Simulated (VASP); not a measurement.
# Au (Fm-3m) in VASP: further runs

Runs on Au. Level: PBE. Tasks: single point.

All numbers are computed with VASP 6.6.1; they aren't measurements. Logs are shortened: lines on timing, memory, paths and dates and some standing lists are left out, and cuts for length are marked.

**1. The cell of the first run**

The structure is cubic, space group Fm-3m (No. 225). The conventional cell has a = 4.073 Å, b = 4.073 Å, c = 4.073 Å, α = 90.00°, β = 90.00°, γ = 90.00°. Within 3.8 Å of Au (site symmetry m-3m) lie 12 Au at 2.88 Å.

**2. Single point, PBE (volume scaled by 0.9405)**

INCAR reads:

```
PREC = Accurate ; ENCUT = 520
EDIFF = 1E-6 ; ISMEAR = -1
SIGMA = 0.03 ; LREAL = False
LASPH = True ; NELM = 60
ALGO = Normal ; ISIF = 2
LWAVE = False ; LCHARG = True
GGA = PE ; LELF = True
LVHAR = True ; NBANDS = 12
```

KPOINTS reads:

```
Automatic mesh
0
Gamma
  14 14 14
```

POSCAR reads:

```
Au
1.0
    0.0000000000      2.0364771541      2.0364771541
    2.0364771541      0.0000000000      2.0364771541
    2.0364771541      2.0364771541      0.0000000000
Au
1
Direct
    0.0000000000      0.0000000000      0.0000000000
```

Potentials or basis: VASP PAW PBE potentials, release 64 (Au).

Command:

```
$ cat potpaw_PBE.64/Au/POTCAR > POTCAR
$ mpirun -np 1 vasp_std > vasp.out
```

OUTCAR:

```text
PREC = Accurate
   ENCUT = 520
   EDIFF = 1E-6
   ISMEAR = -1
   LREAL = False
   LASPH = True
   NELM = 60
   ISIF = 2
   GGA = PE

 ion  position               nearest neighbor table
   1  0.000  0.000  0.000-

  LATTYP: Found a face centered cubic cell.
 ALAT       =     4.0729543082

  Lattice vectors:

 A1 = (   0.0000000000,   2.0364771541,   2.0364771541)
 A2 = (   2.0364771541,   0.0000000000,   2.0364771541)
 A3 = (   2.0364771541,   2.0364771541,   0.0000000000)

Analysis of symmetry for initial positions (statically):
=====================================================================
 Subroutine PRICEL returns:
 Original cell was already a primitive cell.

 Routine SETGRP: Setting up the symmetry group for a
 face centered cubic supercell.

 Subroutine GETGRP returns: Found 48 space group operations
 (whereof 48 operations were pure point group operations)
 out of a pool of 48 trial point group operations.

The static configuration has the point symmetry O_h .

Analysis of symmetry for dynamics (positions and initial velocities):
=====================================================================
 Subroutine PRICEL returns:
 Original cell was already a primitive cell.

 Routine SETGRP: Setting up the symmetry group for a
 face centered cubic supercell.

 Subroutine GETGRP returns: Found 48 space group operations
 (whereof 48 operations were pure point group operations)
 out of a pool of 48 trial point group operations.

The dynamic configuration has the point symmetry O_h .

 Subroutine INISYM returns: Found 48 space group operations
 (whereof 48 operations are pure point group operations),
 and found     1 'primitive' translations

----------------------------------------------------------------------------------------

                                     Primitive cell

  volume of cell :      16.8915

  direct lattice vectors                    reciprocal lattice vectors
     0.000000000  2.036477154  2.036477154    -0.245522028  0.245522028  0.245522028
     2.036477154  0.000000000  2.036477154     0.245522028 -0.245522028  0.245522028
     2.036477154  2.036477154  0.000000000     0.245522028  0.245522028 -0.245522028

  length of vectors
     2.880013611  2.880013611  2.880013611     0.425256626  0.425256626  0.425256626

  position of ions in fractional coordinates (direct lattice)
     0.000000000  0.000000000  0.000000000

  ion indices of the primitive-cell ions
   primitive index   ion index
                 1           1

----------------------------------------------------------------------------------------

 KPOINTS: Automatic mesh

Automatic generation of k-mesh.
 Grid dimensions read from file:
 generate k-points for:   14   14   14

 Generating k-lattice:

  Cartesian coordinates                     Fractional coordinates (reciprocal lattice)
    -0.017537288  0.017537288  0.017537288     0.071428571  0.000000000  0.000000000
     0.017537288 -0.017537288  0.017537288     0.000000000  0.071428571  0.000000000
     0.017537288  0.017537288 -0.017537288     0.000000000  0.000000000  0.071428571

  Length of vectors
     0.030375473  0.030375473  0.030375473

  Shift w.r.t. Gamma in fractional coordinates (k-lattice)
     0.000000000  0.000000000  0.000000000

 Subroutine IBZKPT returns following result:
 ===========================================

 Found    104 irreducible k-points:

 Following reciprocal coordinates:
            Coordinates               Weight
  0.000000  0.000000  0.000000      1.000000
  0.071429  0.000000  0.000000      8.000000
  0.142857  0.000000  0.000000      8.000000
  0.214286  0.000000  0.000000      8.000000
  0.285714  0.000000  0.000000      8.000000
  0.357143  0.000000  0.000000      8.000000
[... 16 lines left out ...]
  0.214286  0.142857  0.000000     24.000000
  0.285714  0.142857  0.000000     24.000000
 [... further k-points ...]
   k-points           NKPTS =    104   k-points in BZ     NKDIM =    104   number of bands    NBANDS=     12
   number of dos      NEDOS =    301   number of ions     NIONS =      1
   total plane-waves  NPLWV =  13824
   dimension x,y,z NGX =    24 NGY =   24 NGZ =   24
   dimension x,y,z NGXF=    48 NGYF=   48 NGZF=   48
   ions per type =               1
   NGX,Y,Z   is equivalent  to a cutoff of  13.85, 13.85, 13.85 a.u.
   NGXF,Y,Z  is equivalent  to a cutoff of  27.71, 27.71, 27.71 a.u.
 SYSTEM =  unknown system
   PREC   = accura    normal or accurate (medium, high low for compatibility)
   ISTART =      0    job   : 0-new  1-cont  2-samecut
   ICHARG =      2    charge: 1-file 2-atom 10-const
   ISPIN  =      1    spin polarized calculation?
   LNONCOLLINEAR =      F non collinear calculations
   LSORBIT =      F    spin-orbit coupling
   LASPH  =      T    aspherical Exc in radial PAW
   ENCUT  =  520.0 eV  38.22 Ry    6.18 a.u.   5.35  5.35  5.35*2*pi/ulx,y,z
   NELM   =     60;   NELMIN=  2; NELMDL= -5     # of ELM steps
   EDIFF  = 0.1E-05   stopping-criterion for ELM
   LREAL  =      F    real-space projection
   EDIFFG = 0.1E-04   stopping-criterion for IOM
   NSW    =      0    number of steps for IOM
   IBRION =     -1    ionic relax: 0-MD 1-quasi-New 2-CG
   NFREE  =      0    steps in history (QN), initial steepest desc. (CG)
   ISIF   =      2    stress and relaxation
   ISYM   =      2    0-nonsym 1-usesym 2-fastsym
   POTIM  = 0.5000    time-step for ionic-motion
   TEBEG  =    0.0;   TEEND  =   0.0 temperature during run
   PSTRESS=    0.0 pullay stress
   NELECT =      11.0000    total number of electrons
   NUPDOWN=      -1.0000    fix difference up-down
   EMIN   =  10.00;   EMAX   =-10.00  energy-range for DOS
   EFERMI =   0.00;   METHOD = LEGACY
   ISMEAR =    -1;   SIGMA  =   0.03  broadening in eV -4-tet -1-fermi 0-gaus
   EFERMI_NEDOS =   21; number of points for ismear=-14 and -15
   IALGO  =     38    algorithm
   IMIX   =      4    mixing-type and parameters
     AMIX     =   0.40;   BMIX     =  1.00
     AMIX_MAG =   1.60;   BMIX_MAG =  1.00
  volume/ion in A,a.u.               =      16.89       113.99
  Fermi-wavevector in a.u.,A,eV,Ry     =   1.419001  2.681524 27.396218  2.013565
  Thomas-Fermi vector in A             =   2.540068
   LORBIT       =      0    0 simple, 1 ext, 2 COOP (PROOUT), +10 PAW based schemes
   GGA     = PE    functional components
   LHFCALC =     F    Hartree Fock is set to
   AEXX    =    0.0000 exact exchange contribution
   IVDW    =     0    specifies the selected vdW correction
   LEPSILON=     F    determine dielectric tensor
   LRPA    =     F    only Hartree local field effects (RPA)
 non-spin polarized calculation
  energy-cutoff  :      520.00
  volume of cell :       16.89
 maximum number of plane-waves:       467
 NGX is ok and might be reduce to    24
   NGX = 11   NGY = 11   NGZ = 11

 number of electron      10.9999999 magnetization

 Free energy of the ion-electron system (eV)
  ---------------------------------------------------
  ext. energy  EPLUGINS =         0.00000000
  ---------------------------------------------------
  free energy    TOTEN  =        -3.18739076 eV

  energy without entropy =       -3.18682476  energy(sigma->0) =       -3.18710776

 E-fermi :   9.5777     XC(G=0): -12.7707

 val. band max:        9.5033772233   @ k =   0.5000   0.2857   0.1429
 cond. band min:       9.6539854064   @ k =   0.5000   0.3571   0.1429
 fundamental gap:      0.1506081830
 Fermi energy:         9.5776704757

 k-point     1 :       0.0000    0.0000    0.0000
  band No.  band energies     occupation
      1      -0.3274      2.00000
      2       4.8810      2.00000
      3       4.8810      2.00000
      4       4.8810      2.00000
      5       6.4200      2.00000
      6       6.4200      2.00000
      7      24.1317      0.00000
      8      28.1844      0.00000
      9      28.1844      0.00000
     10      28.1844      0.00000
     11      33.1156      0.00000
     12      37.8550      0.00000

 k-point     2 :       0.0714    0.0000    0.0000
  band No.  band energies     occupation
      1      -0.1483      2.00000
      2       4.8225      2.00000
      3       4.9425      2.00000
      4       4.9425      2.00000
      5       6.3925      2.00000
      6       6.3925      2.00000
      7      24.3430      0.00000
      8      27.0874      0.00000
      9      28.4010      0.00000
     10      28.4010      0.00000
     11      33.9514      0.00000
     12      36.1093      0.00000

 k-point     3 :       0.1429    0.0000    0.0000
  band No.  band energies     occupation
      1       0.3638      2.00000
      2       4.6934      2.00000
      3       5.0847      2.00000
      4       5.0847      2.00000
      5       6.3570      2.00000
      6       6.3570      2.00000
      7      24.4915      0.00000
      8      25.2958      0.00000
      9      28.9864      0.00000
     10      28.9864      0.00000
     11      32.6774      0.00000
     12      34.9795      0.00000

 k-point     4 :       0.2143    0.0000    0.0000
  band No.  band energies     occupation
      1       1.1044      2.00000
      2       4.6467      2.00000
      3       5.1757      2.00000
      4       5.1757      2.00000
      5       6.4526      2.00000
      6       6.4526      2.00000
      7      22.2209      0.00000
      8      25.3446      0.00000
      9      29.6364      0.00000
     10      29.6364      0.00000
     11      31.4192      0.00000
     12      33.2034      0.00000

 k-point     5 :       0.2857    0.0000    0.0000
  band No.  band energies     occupation
      1       1.8050      2.00000
      2       4.9940      2.00000
      3       5.1190      2.00000
      4       5.1190      2.00000
      5       6.7655      2.00000
      6       6.7655      2.00000
      7      19.4472      0.00000
      8      24.9482      0.00000
      9      29.3516      0.00000
     10      29.3516      0.00000
     11      31.8733      0.00000
     12      32.7151      0.00000
[... 228 lines left out ...]
      1       0.1436      2.00000
      2       4.7108      2.00000
      3       5.0288      2.00000
      4       5.0677      2.00000
      5       6.2576      2.00000
      6       6.4606      2.00000
      7      24.6438      0.00000
      8      26.0968      0.00000
      9      27.9075      0.00000
     10      29.1559      0.00000
     11      33.2904      0.00000
     12      35.6203      0.00000

 k-point    22 :       0.1429    0.1429    0.0000
  band No.  band energies     occupation
      1       0.6011      2.00000
      2       4.4226      2.00000
      3       5.3081      2.00000
      4       5.3081      2.00000
      5       5.9452      2.00000
      6       6.6252      2.00000
      7      25.2423      0.00000
      8      26.4285      0.00000
      9      27.2638      0.00000
     10      27.2638      0.00000
     11      33.0808      0.00000
     12      34.5596      0.00000

 k-point    23 :       0.2143    0.1429    0.0000
  band No.  band energies     occupation
      1       1.1768      2.00000
      2       4.2294      2.00000
      3       5.4031      2.00000
      4       5.5049      2.00000
      5       5.9349      2.00000
      6       6.7483      2.00000
      7      24.4123      0.00000
      8      25.8108      0.00000
      9      26.6682      0.00000
     10      27.8439      0.00000
     11      31.0155      0.00000
     12      34.2722      0.00000

 k-point    24 :       0.2857    0.1429    0.0000
  band No.  band energies     occupation
      1       1.9117      2.00000
      2       4.1483      2.00000
      3       5.1692      2.00000
      4       5.5805      2.00000
      5       6.4617      2.00000
      6       6.9945      2.00000
      7      21.6979      0.00000
      8      25.7610      0.00000
      9      26.0920      0.00000
     10      28.0182      0.00000
     11      30.8495      0.00000
     12      34.1007      0.00000

 [... further k-points ...]

------------------------ aborting loop because EDIFF is reached ----------------------------------------

  FORCE on cell =-STRESS in cart. coord.  units (eV):
  Direction    XX          YY          ZZ          XY          YZ          ZX
  --------------------------------------------------------------------------------------
  -------------------------------------------------------------------------------------
  Total        1.0591495      1.0591495      1.0591495      0.0000000      0.0000000      0.0000000
  in kB      100.4613979    100.4613979    100.4613979      0.0000000      0.0000000      0.0000000
  external PRESSURE =     100.4613979 kB  Pullay stress =       0.0000000 kB

 VOLUME and BASIS-vectors are now :
 -----------------------------------------------------------------------------
  energy-cutoff  :      520.00
  volume of cell :       16.89
      direct lattice vectors                 reciprocal lattice vectors
     0.000000000  2.036477154  2.036477154    -0.245522028  0.245522028  0.245522028
     2.036477154  0.000000000  2.036477154     0.245522028 -0.245522028  0.245522028
     2.036477154  2.036477154  0.000000000     0.245522028  0.245522028 -0.245522028

 POSITION                                       TOTAL-FORCE (eV/Angst)
 -----------------------------------------------------------------------------------
      0.00000      0.00000      0.00000        -0.000000     -0.000000     -0.000000
 -----------------------------------------------------------------------------------
    total drift:                                0.000000     -0.000000     -0.000000

  FREE ENERGIE OF THE ION-ELECTRON SYSTEM (eV)
  ---------------------------------------------------
  free  energy   TOTEN  =        -3.1873907587 eV

  energy  without entropy=       -3.1868247554  energy(sigma->0) =       -3.18710776
```

Run time: 39 s. Hardware: 1 thread of AMD EPYC 7R13, shared host; peak memory 0.12 GiB.

Results:

| Item | Value |
| --- | --- |
| Free energy | -3.1874 eV |
| Pressure | 10.0 GPa |

Levels at points of the mesh, in eV from the Fermi level:
```
           k point  band 3  band 4  band 5  band 6  band 7  band 8  band 9  band 10
(0.00, 0.00, 0.00)   -4.70   -4.70   -3.16   -3.16   14.55   18.61   18.61    18.61
(0.50, 0.00, 0.00)   -4.74   -1.94   -1.94   -0.95    3.16   14.01   17.24    17.24
(0.50, 0.50, 0.00)   -1.98   -1.61   -1.61    1.04    5.89   10.08   10.08    17.35
```

Caveat: the cell differs from its parent crystal (volume scaled by 0.9405); spin-orbit coupling is left out, which moves the levels of the heavy elements.

**3. Single point, PBE (volume scaled by 0.98)**

INCAR reads:

```
SYSTEM = Au
PREC     = Accurate       ! precision mode
ENCUT    = 520            ! plane-wave cutoff, eV
EDIFF    = 1E-6           ! SCF threshold, eV
ISMEAR   = -1             ! smearing method
SIGMA    = 0.03           ! smearing width, eV
LREAL    = .FALSE.        ! projectors in reciprocal space
LASPH    = .TRUE.         ! aspherical terms in the spheres
NELM     = 80             ! most SCF steps
ALGO     = Normal         ! electronic algorithm
ISIF     = 2              ! what is computed and relaxed
LWAVE    = .FALSE.        ! write WAVECAR
LCHARG   = .FALSE.        ! write CHGCAR
GGA      = PE             ! functional
NBANDS   = 12             ! bands
```

KPOINTS reads:

```
regular mesh
0
G
  14 14 14
  0 0 0
```

POSCAR reads:

```
Au
1.0
    0.0000000000      2.0645970430      2.0645970430
    2.0645970430      0.0000000000      2.0645970430
    2.0645970430      2.0645970430      0.0000000000
Au
1
Direct
    0.0000000000      0.0000000000      0.0000000000
```

Potentials or basis: VASP PAW PBE potentials, release 64 (Au).

Command:

```
$ cat potpaw_PBE.64/Au/POTCAR > POTCAR
$ mpirun -np 1 vasp_std > vasp.out
```

It took 43 s on 1 thread of AMD EPYC 7R13, shared host; peak memory 0.12 GiB.

It converged, with:

| Item | Value |
| --- | --- |
| Free energy | -3.2155 eV |
| Pressure | 2.7 GPa |

Levels at points of the mesh, in eV from the Fermi level:
```
           k point  band 2  band 3  band 4  band 5  band 6  band 7  band 8  band 9  band 10  band 11
(0.00, 0.00, 0.00)   -4.45   -4.45   -4.45   -3.02   -3.02   14.64   18.45   18.45    18.45    23.25
(0.50, 0.00, 0.00)   -4.48   -4.48   -1.88   -1.88   -0.73    2.98   14.08   16.97    16.97    24.52
(0.50, 0.50, 0.00)   -6.40   -1.93   -1.58   -1.58    1.19    5.59    9.99    9.99    16.94    19.45
```

Caveat: the cell differs from its parent crystal (volume scaled by 0.98); spin-orbit coupling is left out, which moves the levels of the heavy elements.

**4. Single point, PBE**

This run uses another cell than the first one, of 17.96 Å³/atom, 1.063 times its volume.

INCAR reads:

```
SYSTEM = Au
ALGO = Normal
EDIFF = 1E-7
ENCUT = 520
GGA = PE
ISIF = 2
ISMEAR = -1
LASPH = .True.
LCHARG = .False.
LREAL = .False.
LWAVE = .False.
NBANDS = 12
NELM = 80
PREC = Accurate
SIGMA = 0.03
```

KPOINTS reads:

```
k-points
0
Gamma
  14 14 14
  0 0 0
```

POSCAR reads:

```
Au
1.0
    0.0000000000      2.0785474462      2.0785474462
    2.0785474462      0.0000000000      2.0785474462
    2.0785474462      2.0785474462      0.0000000000
Au
1
Direct
    0.0000000000      0.0000000000      0.0000000000
```

Command:

```
$ cat potpaw_PBE.64/Au/POTCAR > POTCAR
$ mpirun -np 1 vasp_std > vasp.out
```

It took 40 s on 1 thread of AMD EPYC 7R13, shared host; peak memory 0.12 GiB.

The run converged. Its results:

```
Free energy : -3.2184 eV
Pressure    : -0.3 GPa
```

Levels at points of the mesh, in eV from the Fermi level:
| k point | band 4 | band 5 | band 6 | band 7 | band 8 | band 9 |
| --- | --- | --- | --- | --- | --- | --- |
| (0.00, 0.00, 0.00) | -4.34 | -2.96 | -2.96 | 14.66 | 18.36 | 18.36 |
| (0.50, 0.00, 0.00) | -1.86 | -1.86 | -0.63 | 2.88 | 14.10 | 16.82 |
| (0.50, 0.50, 0.00) | -1.57 | -1.57 | 1.25 | 5.44 | 9.94 | 9.94 |

Caveat: spin-orbit coupling is left out, which moves the levels of the heavy elements.

**5. Summary**

| cell | gap on the mesh (eV) | pressure (GPa) |
| --- | --- | --- |
| a = 2.880 Å, angles 60.0°, 1 atom | none | 10.0 |
| a = 2.920 Å, angles 60.0°, 1 atom | none | 2.7 |
| a = 2.940 Å, angles 60.0°, 1 atom | none | -0.3 |

Alike in all rows: task single point; level PBE; potentials or basis VASP PAW PBE potentials, release 64 (Au); no spin polarisation; k mesh 14 × 14 × 14; cutoff (eV) 520; smearing fermi-dirac 0.03 eV.

Caveats: spin-orbit coupling is left out, which moves the levels of the heavy elements.

Absolute energies hang on the potentials; compare differences alone.
